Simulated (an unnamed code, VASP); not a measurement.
Ca2Se in VASP and in the unnamed code

```
Ca Se
1.0
    -1.84440    1.84440    6.57921
     1.84440   -1.84440    6.57921
     1.84440    1.84440   -6.57921
Ca Se
2 1
Direct
  0.63229 0.63229 0.00000
  0.36771 0.36771 0.00000
  0.00000 0.00000 0.00000
```

Alike in both runs: functional PBE; k mesh 18 × 18 × 18; occupations gaussian, width 0.1 eV; no spin polarisation.

The unnamed code relaxed the structure, and its values are those at the end. VASP's run is a single point on that final structure, the one shown.

```csv
,VASP,unnamed code
version,VASP 6.6.1,unnamed code
potentials or method,"VASP PAW PBE potentials, release 64 (Ca_sv, Se)","scalar-relativistic, plane waves, PAW"
plane-wave cutoff (eV),520,420
valence electrons in the cell,26,36
```

|  | VASP | unnamed code | unnamed code less VASP |
| --- | --- | --- | --- |
| gap on the k mesh at the Fermi level (eV) | none | none | - |
| pressure (GPa) | 0.1 | 0.0 | -0.09 |
| rms of the force components (eV/Å) | 0.004 | 0.001 | -0.0029 |

A gap of «none» marks a metal or a gap that the smearing closes. VASP's potentials hold 26 valence electrons a cell and the unnamed code's 36, so a difference there can come from the potentials and not from the codes.

Time and hardware:

- unnamed code: 111 s of wall time on 1 thread of an Intel Xeon 6975P-C (Granite Rapids), started by `dft run input.yaml --threads 1 --pin off --max-ram 2560MiB --backend cpu --events-out ev --progress --plain --runs-dir out`.

Each time is that of a single run on a host shared with other jobs, which can slow it. The unnamed code's time covers its whole relaxation, of 4 steps. The unnamed code was a development build. These times show the scale of the cost.
